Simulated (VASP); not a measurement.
Runs of VASP 6.6.1 on Ra. The structure is that of space group Im-3m (No. 229), or close to it. The cells are those of the table. 

```csv
level,cell,cutoff (eV),grid for exact exchange (PRECFOCK),share of exact exchange,screening parameter,gap on the mesh (eV),pressure (GPa)
PBE,"a = 4.568 Å, angles 109.5°, 1 atom",500,-,-,-,none,-0.2
PBE,"a = 4.530 Å, angles 109.5°, 1 atom",500,-,-,-,none,0.0
HSE06,"a = 4.530 Å, angles 109.5°, 1 atom",400,Normal,0.25,0.2079 1/Å,none,(a)
PBE,"a = 4.574 Å, angles 109.5°, 1 atom",500,-,-,-,none,-0.2
```

Alike in all rows: task single point; potentials or basis VASP PAW PBE potentials, release 64 (Ra_sv); no spin polarisation; k mesh 6 × 6 × 6; smearing gaussian 0.05 eV.

Q: Fill in the values left out.

A: (a) 0.3.

Caveats: spin-orbit coupling is left out, which moves the levels of the heavy elements; the PAW data sets were made with another functional, which shifts forces and pressure a little (at least some runs).

A k mesh can miss the band edges, and the runs leave out spin-orbit coupling on Ra.

A gap of «none» marks levels without a gap at the run's occupations.

Wall-clock times: PBE single point (3 runs), 18 to 21 s each; HSE06 single point, 15 min. They ran on one MPI rank of Intel Xeon Platinum 8259CL (Skylake/Cascade Lake). Launch command: `mpirun -np 1 vasp_std > vasp.out`. This isn't a like-for-like benchmark. The hosts were shared with other jobs.
